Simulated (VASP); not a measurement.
# WS2 in VASP: single point with LDA

Aim: the single point of WS2 with LDA.

Everything below comes from runs of VASP 6.6.1. Logs are shortened: lines on timing, memory, paths and dates and some standing lists are left out, and cuts for length are marked.

**1. The cell of the first run**

The cell holds a sheet with vacuum, 3 atoms: a = 3.126 Å, b = 3.126 Å, c = 30.080 Å, α = 90.00°, β = 90.00°, γ = 120.00°.

**2. Single point, LDA**

Input file INCAR:

```
SYSTEM = WS2
PREC     = Accurate       ! precision mode
ENCUT    = 400            ! plane-wave cutoff, eV
EDIFF    = 1E-6           ! SCF threshold, eV
ISMEAR   = 0              ! smearing method
SIGMA    = 0.03           ! smearing width, eV
LREAL    = .False.        ! projectors in reciprocal space
LASPH    = .True.         ! aspherical terms in the spheres
NELM     = 120            ! most SCF steps
ALGO     = Normal         ! electronic algorithm
ISIF     = 2              ! what is computed and relaxed
LWAVE    = .False.        ! write WAVECAR
LCHARG   = .False.        ! write CHGCAR
LDIPOL   = .True.       
IDIPOL   = 3            
DIPOL    = 0.5 0.5 0.285
NBANDS   = 20             ! bands
GGA_COMPAT= .False.      
NELMDL   = -8
```

Input file KPOINTS:

```
Automatic mesh
0
Gamma
  12 12 1
  0 0 0
```

Input file POSCAR:

```
WS2
1.0
    3.1255540901      0.0000000000      0.0000000000
   -1.5627770450      2.7068092429      0.0000000000
    0.0000000000      0.0000000000     30.0800000023
S W
2 1
Direct
    0.6666666667      0.3333333333      0.2330362270
    0.6666666667      0.3333333333      0.3367776028
    0.3333333333      0.6666666667      0.2849069149
```

Potentials or basis: VASP PAW LDA potentials, release 64 (S, W_sv).

Command:

```sh
cat potpaw_LDA.64/S/POTCAR potpaw_LDA.64/W_sv/POTCAR > POTCAR
mpirun -np 1 vasp_std > vasp.out
```

OUTCAR:

```text
SYSTEM = WS2
   PREC = Accurate
   ENCUT = 400
   EDIFF = 1E-6
   ISMEAR = 0
   LREAL = .False.
   LASPH = .True.
   NELM = 120
   ISIF = 2
   NELMDL = -8

 ion  position               nearest neighbor table
   1  0.667  0.333  0.233-   3 2.39   3 2.39   3 2.39
   2  0.667  0.333  0.337-   3 2.39   3 2.39   3 2.39
   3  0.333  0.667  0.285-   1 2.39   2 2.39   1 2.39   2 2.39   1 2.39   2 2.39

  LATTYP: Found a hexagonal cell.
 ALAT       =     3.1255540901
 C/A-ratio  =     9.6238935994

  Lattice vectors:

 A1 = (   3.1255540901,   0.0000000000,   0.0000000000)
 A2 = (  -1.5627770450,   2.7068092429,   0.0000000000)
 A3 = (   0.0000000000,   0.0000000000,  30.0800000023)

Analysis of symmetry for initial positions (statically):
=====================================================================
 Subroutine PRICEL returns:
 Original cell was already a primitive cell.

 Routine SETGRP: Setting up the symmetry group for a
 hexagonal supercell.

 Subroutine GETGRP returns: Found 12 space group operations
 (whereof  6 operations were pure point group operations)
 out of a pool of 24 trial point group operations.

The static configuration has the point symmetry C_3v.
 The point group associated with its full space group is D_3h.

Analysis of symmetry for dynamics (positions and initial velocities):
=====================================================================
 Subroutine PRICEL returns:
 Original cell was already a primitive cell.

 Routine SETGRP: Setting up the symmetry group for a
 hexagonal supercell.

 Subroutine GETGRP returns: Found 12 space group operations
 (whereof  6 operations were pure point group operations)
 out of a pool of 24 trial point group operations.

The dynamic configuration has the point symmetry C_3v.
 The point group associated with its full space group is D_3h.

 Subroutine INISYM returns: Found 12 space group operations
 (whereof  6 operations are pure point group operations),
 and found     1 'primitive' translations

----------------------------------------------------------------------------------------

                                     Primitive cell

  volume of cell :     254.4852

  direct lattice vectors                    reciprocal lattice vectors
     3.125554090  0.000000000  0.000000000     0.319943271  0.184719334  0.000000000
    -1.562777045  2.706809243  0.000000000     0.000000000  0.369438668  0.000000000
     0.000000000  0.000000000 30.080000002     0.000000000  0.000000000  0.033244681

  length of vectors
     3.125554090  3.125554090 30.080000002     0.369438668  0.369438668  0.033244681

  position of ions in fractional coordinates (direct lattice)
     0.666666667  0.333333333  0.233036227
     0.666666667  0.333333333  0.336777603
     0.333333333  0.666666667  0.284906915

  ion indices of the primitive-cell ions
   primitive index   ion index
                 1           1
                 2           2
                 3           3

----------------------------------------------------------------------------------------

 KPOINTS: Automatic mesh

Automatic generation of k-mesh.
 Grid dimensions read from file:
 generate k-points for:   12   12    1

 Generating k-lattice:

  Cartesian coordinates                     Fractional coordinates (reciprocal lattice)
     0.026661939  0.015393278  0.000000000     0.083333333  0.000000000  0.000000000
     0.000000000  0.030786556  0.000000000     0.000000000  0.083333333  0.000000000
     0.000000000  0.000000000  0.033244681     0.000000000  0.000000000  1.000000000

  Length of vectors
     0.030786556  0.030786556  0.033244681

  Shift w.r.t. Gamma in fractional coordinates (k-lattice)
     0.000000000  0.000000000  0.000000000

 Subroutine IBZKPT returns following result:
 ===========================================

 Found     19 irreducible k-points:

 Following reciprocal coordinates:
            Coordinates               Weight
  0.000000  0.000000  0.000000      1.000000
  0.083333 -0.000000  0.000000      6.000000
  0.166667  0.000000  0.000000      6.000000
  0.250000 -0.000000  0.000000      6.000000
  0.333333 -0.000000  0.000000      6.000000
  0.416667 -0.000000  0.000000      6.000000
[... 11 lines left out ...]
  0.333333  0.250000  0.000000     12.000000
  0.333333  0.333333  0.000000      2.000000
   k-points           NKPTS =     19   k-points in BZ     NKDIM =     19   number of bands    NBANDS=     20
   number of dos      NEDOS =    301   number of ions     NIONS =      3
   total plane-waves  NPLWV =  78400
   dimension x,y,z NGX =    20 NGY =   20 NGZ =  196
   dimension x,y,z NGXF=    40 NGYF=   40 NGZF=  392
   ions per type =               2   1
   NGX,Y,Z   is equivalent  to a cutoff of  10.64, 10.64, 10.83 a.u.
   NGXF,Y,Z  is equivalent  to a cutoff of  21.28, 21.28, 21.67 a.u.
 SYSTEM =  WS2
   PREC   = accura    normal or accurate (medium, high low for compatibility)
   ISTART =      0    job   : 0-new  1-cont  2-samecut
   ICHARG =      2    charge: 1-file 2-atom 10-const
   ISPIN  =      1    spin polarized calculation?
   LNONCOLLINEAR =      F non collinear calculations
   LSORBIT =      F    spin-orbit coupling
   LASPH  =      T    aspherical Exc in radial PAW
   ENCUT  =  400.0 eV  29.40 Ry    5.42 a.u.   5.10  5.10 49.05*2*pi/ulx,y,z
   NELM   =    120;   NELMIN=  2; NELMDL= -8     # of ELM steps
   EDIFF  = 0.1E-05   stopping-criterion for ELM
   LREAL  =      F    real-space projection
   EDIFFG = 0.1E-04   stopping-criterion for IOM
   NSW    =      0    number of steps for IOM
   IBRION =     -1    ionic relax: 0-MD 1-quasi-New 2-CG
   NFREE  =      0    steps in history (QN), initial steepest desc. (CG)
   ISIF   =      2    stress and relaxation
   ISYM   =      2    0-nonsym 1-usesym 2-fastsym
   POTIM  = 0.5000    time-step for ionic-motion
   TEBEG  =    0.0;   TEEND  =   0.0 temperature during run
   PSTRESS=    0.0 pullay stress
   NELECT =      26.0000    total number of electrons
   NUPDOWN=      -1.0000    fix difference up-down
   EMIN   =  10.00;   EMAX   =-10.00  energy-range for DOS
   EFERMI =   0.00;   METHOD = LEGACY
   ISMEAR =     0;   SIGMA  =   0.03  broadening in eV -4-tet -1-fermi 0-gaus
   EFERMI_NEDOS =   21; number of points for ismear=-14 and -15
   IALGO  =     38    algorithm
   IMIX   =      4    mixing-type and parameters
     AMIX     =   0.40;   BMIX     =  1.00
     AMIX_MAG =   1.60;   BMIX_MAG =  1.00
  volume/ion in A,a.u.               =      84.83       572.45
  Fermi-wavevector in a.u.,A,eV,Ry     =   0.765324  1.446252  7.969208  0.585720
  Thomas-Fermi vector in A             =   1.865419
   LORBIT       =      0    0 simple, 1 ext, 2 COOP (PROOUT), +10 PAW based schemes
   GGA     = CA    functional components
   LHFCALC =     F    Hartree Fock is set to
   AEXX    =    0.0000 exact exchange contribution
   IVDW    =     0    specifies the selected vdW correction
   LEPSILON=     F    determine dielectric tensor
   LRPA    =     F    only Hartree local field effects (RPA)
 non-spin polarized calculation
 Gauss-broadening in eV      SIGMA  =   0.03
  energy-cutoff  :      400.00
  volume of cell :      254.49
 maximum number of plane-waves:      4655
   NGX = 11   NGY = 11   NGZ = 99

 dipolmoment           0.000000      0.000000     -0.000022 electrons x Angstroem

 number of electron      26.0000003 magnetization

 dipolmoment           0.000000      0.000000      0.000011 electrons x Angstroem

 Free energy of the ion-electron system (eV)
  ---------------------------------------------------
  ext. energy  EPLUGINS =         0.00000000
  ---------------------------------------------------
  free energy    TOTEN  =       -26.15113712 eV

  energy without entropy =      -26.15113712  energy(sigma->0) =      -26.15113712

 E-fermi :  -3.1268     XC(G=0):  -2.6901

 val. band max:       -3.3019617017   @ k =   0.3333   0.3333   0.0000
 cond. band min:      -1.3043853617   @ k =   0.3333   0.3333   0.0000
 fundamental gap:      1.9975763400
 Fermi energy:        -3.1268417982

 k-point     1 :       0.0000    0.0000    0.0000
  band No.  band energies     occupation
      1     -76.7446      2.00000
      2     -41.3088      2.00000
      3     -41.0851      2.00000
      4     -41.0851      2.00000
      5     -18.2052      2.00000
      6     -16.4653      2.00000
[... 12 lines left out ...]
     19       2.2448      0.00000
     20       2.5241      0.00000

 k-point     2 :       0.0833   -0.0000    0.0000
  band No.  band energies     occupation
      1     -76.7430      2.00000
      2     -41.3036      2.00000
      3     -41.1138      2.00000
      4     -41.0917      2.00000
      5     -18.0804      2.00000
      6     -16.4208      2.00000
[... 12 lines left out ...]
     19       2.3871      0.00000
     20       2.7773      0.00000

 k-point     3 :       0.1667    0.0000    0.0000
  band No.  band energies     occupation
      1     -76.7389      2.00000
      2     -41.2893      2.00000
      3     -41.1913      2.00000
      4     -41.1097      2.00000
      5     -17.7247      2.00000
      6     -16.2943      2.00000
[... 12 lines left out ...]
     19       2.7982      0.00000
     20       3.2315      0.00000

 k-point     4 :       0.2500   -0.0000    0.0000
  band No.  band energies     occupation
      1     -76.7332      2.00000
      2     -41.2956      2.00000
      3     -41.2698      2.00000
      4     -41.1341      2.00000
      5     -17.1949      2.00000
      6     -16.1080      2.00000
[... 12 lines left out ...]
     19       3.4176      0.00000
     20       3.9226      0.00000

 k-point     5 :       0.3333   -0.0000    0.0000
  band No.  band energies     occupation
      1     -76.7275      2.00000
      2     -41.3981      2.00000
      3     -41.2502      2.00000
      4     -41.1584      2.00000
      5     -16.5913      2.00000
      6     -15.9025      2.00000
[... 12 lines left out ...]
     19       3.9944      0.00000
     20       4.2517      0.00000

 k-point     6 :       0.4167   -0.0000    0.0000
  band No.  band energies     occupation
      1     -76.7234      2.00000
      2     -41.4721      2.00000
      3     -41.2358      2.00000
      4     -41.1761      2.00000
      5     -16.0757      2.00000
      6     -15.7366      2.00000
[... 12 lines left out ...]
     19       4.2237      0.00000
     20       4.4660      0.00000

 k-point     7 :       0.5000   -0.0000    0.0000
  band No.  band energies     occupation
      1     -76.7218      2.00000
      2     -41.4989      2.00000
      3     -41.2305      2.00000
      4     -41.1826      2.00000
      5     -15.8637      2.00000
      6     -15.6719      2.00000
[... 12 lines left out ...]
     19       4.3547      0.00000
     20       4.7129      0.00000
[... 162 lines left out ...]
 k-point    15 :       0.3333    0.1667    0.0000
  band No.  band energies     occupation
      1     -76.7218      2.00000
      2     -41.4474      2.00000
      3     -41.2365      2.00000
      4     -41.2306      2.00000
      5     -15.8893      2.00000
      6     -15.6471      2.00000
[... 12 lines left out ...]
     19       5.0957      0.00000
     20       5.2380      0.00000

 k-point    16 :       0.4167    0.1667    0.0000
  band No.  band energies     occupation
      1     -76.7205      2.00000
      2     -41.4653      2.00000
      3     -41.2478      2.00000
      4     -41.2260      2.00000
      5     -15.7019      2.00000
      6     -15.5835      2.00000
[... 12 lines left out ...]
     19       5.5379      0.00000
     20       5.9508      0.00000

 k-point    17 :       0.2500    0.2500    0.0000
  band No.  band energies     occupation
      1     -76.7218      2.00000
      2     -41.4230      2.00000
      3     -41.2618      2.00000
      4     -41.2306      2.00000
      5     -15.8976      2.00000
      6     -15.6387      2.00000
[... 12 lines left out ...]
     19       4.8993      0.00000
     20       5.2658      0.00000

 k-point    18 :       0.3333    0.2500    0.0000
  band No.  band energies     occupation
      1     -76.7198      2.00000
      2     -41.4278      2.00000
      3     -41.3034      2.00000
      4     -41.2234      2.00000
      5     -15.6082      2.00000
      6     -15.5287      2.00000
[... 12 lines left out ...]
     19       4.6147      0.00000
     20       5.8537      0.00000

 k-point    19 :       0.3333    0.3333    0.0000
  band No.  band energies     occupation
      1     -76.7190      2.00000
      2     -41.3949      2.00000
      3     -41.3538      2.00000
      4     -41.2208      2.00000
      5     -15.5025      2.00000
      6     -15.4809      2.00000
[... 12 lines left out ...]
     19       3.9648      0.00000
     20       6.0107      0.00000

------------------------ aborting loop because EDIFF is reached ----------------------------------------

 vacuum level on the upper side and lower side of the slab       (xc-potential included)        -0.007        -0.008

  FORCE on cell =-STRESS in cart. coord.  units (eV):
  Direction    XX          YY          ZZ          XY          YZ          ZX
  --------------------------------------------------------------------------------------
  -------------------------------------------------------------------------------------
  Total        0.1342862      0.1342862      0.1386871      0.0000000      0.0000000      0.0000000
  in kB        0.8454332      0.8454332      0.8731406      0.0000000      0.0000000      0.0000000
  external PRESSURE =       0.8546690 kB  Pullay stress =       0.0000000 kB

 VOLUME and BASIS-vectors are now :
 -----------------------------------------------------------------------------
  energy-cutoff  :      400.00
  volume of cell :      254.49
      direct lattice vectors                 reciprocal lattice vectors
     3.125554090  0.000000000  0.000000000     0.319943271  0.184719334  0.000000000
    -1.562777045  2.706809243  0.000000000     0.000000000  0.369438668  0.000000000
     0.000000000  0.000000000 30.080000002     0.000000000  0.000000000  0.033244681

 POSITION                                       TOTAL-FORCE (eV/Angst)
 -----------------------------------------------------------------------------------
      1.56278      0.90227      7.00973         0.000000     -0.000000     -0.053367
      1.56278      0.90227     10.13027        -0.000000     -0.000000      0.053367
     -0.00000      1.80454      8.57000        -0.000000      0.000000      0.000000
 -----------------------------------------------------------------------------------
    total drift:                                0.000001     -0.000000      0.000365

  FREE ENERGIE OF THE ION-ELECTRON SYSTEM (eV)
  ---------------------------------------------------
  free  energy   TOTEN  =       -26.1511371163 eV

  energy  without entropy=      -26.1511371163  energy(sigma->0) =      -26.15113712

 vacuum level on the upper side and lower side of the slab         2.626         2.626
```

It took 86 s on 1 thread of Intel Xeon (Emerald Rapids), shared host; peak memory 0.24 GiB.

Results:

```yaml
Free_energy: -26.1511 eV
Largest_force: 0.053 eV/Å
Band_gap_on_the_k_mesh: 2.00 eV
```

Forces on the atoms (eV/Å):
```
S    0.000  0.000 -0.053
S    0.000  0.000  0.053
W    0.000  0.000  0.000
```

Caveat: spin-orbit coupling is left out, which moves the levels of the heavy elements.
